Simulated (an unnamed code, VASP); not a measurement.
**One calculation of Te2Mo, two programs**

File INCAR:

```
PREC     = Accurate       # precision mode
ENCUT    = 600            # plane-wave cutoff, eV
EDIFF    = 1E-7           # SCF threshold, eV
ISMEAR   = 0              # smearing method
SIGMA    = 0.02           # smearing width, eV
LREAL    = False          # projectors in reciprocal space
LASPH    = True           # aspherical terms in the spheres
NELM     = 60             # most SCF steps
ALGO     = Normal         # electronic algorithm
ISIF     = 3              # what is computed and relaxed
LWAVE    = False          # write WAVECAR
LCHARG   = False          # write CHGCAR
GGA      = PE             # functional
IBRION   = 2              # ionic algorithm
NSW      = 100            # ionic steps
EDIFFG   = -0.005         # ionic threshold
```

KPOINTS

```
Automatic mesh
0
Gamma
  12 12 2
```

File POSCAR:

```
Te2Mo
1.0
    3.5181997508      0.0000000000      0.0000000000
   -1.7590998754      3.0468503597      0.0000000000
    0.0000000000      0.0000000000     13.9736000000
Te Mo
4 2
Direct
    0.3333333333      0.6666666667      0.6210000000
    0.6666666667      0.3333333333      0.1210000000
    0.3333333333      0.6666666667      0.8790000000
    0.6666666667      0.3333333333      0.3790000000
    0.3333333333      0.6666666667      0.2500000000
    0.6666666667      0.3333333333      0.7500000000
```

Input for the unnamed code:

```yaml
crystal:
  lattice:
    - [3.5181997508, 0.0, 0.0]
    - [-1.7590998754, 3.0468503597, 0.0]
    - [0.0, 0.0, 13.9736]
  atoms:
    - { symbol: Te, position: [0.3333333333, 0.6666666667, 0.621] }
    - { symbol: Te, position: [0.6666666667, 0.3333333333, 0.121] }
    - { symbol: Te, position: [0.3333333333, 0.6666666667, 0.879] }
    - { symbol: Te, position: [0.6666666667, 0.3333333333, 0.379] }
    - { symbol: Mo, position: [0.3333333333, 0.6666666667, 0.25] }
    - { symbol: Mo, position: [0.6666666667, 0.3333333333, 0.75] }
basis:
  ecutwfc: 420
kpoints:
  mp_grid: { grid: [12, 12, 2] }
hamiltonian:
  xc: pbe
scf:
  occupations: { method: gaussian, width: 0.02 }
output:
  forces: true
  stress: true
  eigenvalues: true
  write_density: true
  write_potential: true
  elf: true
  volumetric_format: npy
relax:
  adjacent_minimum: "off"
  f_tol: 0.005
  max_steps: 80
  cell: { stress_tol: 0.05 }
```

Alike in both runs: task relaxation of cell and atoms; functional PBE; k mesh 12 × 12 × 2; occupations gaussian, width 0.02 eV; no spin polarisation.

|  | VASP | unnamed code |
| --- | --- | --- |
| version | VASP 6.6.1 | unnamed code |
| potentials or method | VASP PAW PBE potentials, release 64 (Te, Mo_sv) | scalar-relativistic, plane waves, PAW |
| plane-wave cutoff (eV) | 600 | 420 |
| valence electrons in the cell | 52 | 92 |

|  | VASP | unnamed code | unnamed code less VASP |
| --- | --- | --- | --- |
| gap on the k mesh at the Fermi level, each at its own relaxed structure (eV) | 1.01 | 1.00 | -0.007 |
| relaxed volume (Å³/atom) | 27.87 | 27.77 | -0.102 |
| relaxed length of the cell vector where the two differ most in proportion (Å) | 15.279 | 15.205 | -0.0744 |

VASP's potentials hold 52 valence electrons a cell and the unnamed code's 92, so a difference there can come from the potentials and not from the codes.

Neither program's run includes spin-orbit coupling.

Time and hardware:

- unnamed code: 88 s of wall time on 2 threads of an Arm Neoverse V2, started by `dft run input.yaml --threads 2 --pin off --max-ram 5120MiB --backend cpu --events-out ev --progress --plain --runs-dir out`.

Each time is that of a single run on a shared host, so it is rough. The unnamed code's time covers its whole relaxation, of 8 steps. The unnamed code was a development build.
